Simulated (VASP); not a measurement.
A run of VASP 6.6.1 is set up as follows.

Contents of INCAR:

```
SYSTEM = As
ALGO = Normal ; EDIFF = 1E-6
ENCUT = 500 ; GGA = CA
GGA_COMPAT = .False. ; ISIF = 2
ISMEAR = -1 ; LASPH = .True.
LCHARG = .False. ; LREAL = .False.
LWAVE = .False. ; NBANDS = 12
NELM = 120 ; PREC = Accurate
SIGMA = 0.05
```

Contents of KPOINTS:

```
k-points
0
Gamma
  11 11 11
  0 0 0
```

POSCAR

```
As
1.0
    1.8799563609      1.0853933110      3.3306725235
   -1.8799563609      1.0853933110      3.3306725235
    0.0000000000     -2.1707866220      3.3306725235
As
2
Direct
    0.7695418724      0.7695418724      0.7695418724
    0.2304581276      0.2304581276      0.2304581276
```

Potentials or basis: VASP PAW LDA potentials, release 64 (As).

Command:

```sh
$ cat potpaw_LDA.64/As/POTCAR > POTCAR
$ mpirun -np 1 vasp_std > vasp.out
```

What does it give for the band gap on the k mesh?

Zero (bands 5 and 6 overlap by 0.22 eV).

Estimate the pressure.

0.4 GPa.

Predict the largest force.

0.066 eV/Å.

Stress tensor (GPa, compression positive):
```
0.49 0.00 0.00
0.00 0.49 0.00
0.00 0.00 0.31
```

Timing: the LDA single point behind this (2 atoms in its input) took 50 s of wall time on one MPI rank of Intel Xeon 8481C. The host was shared with other jobs.
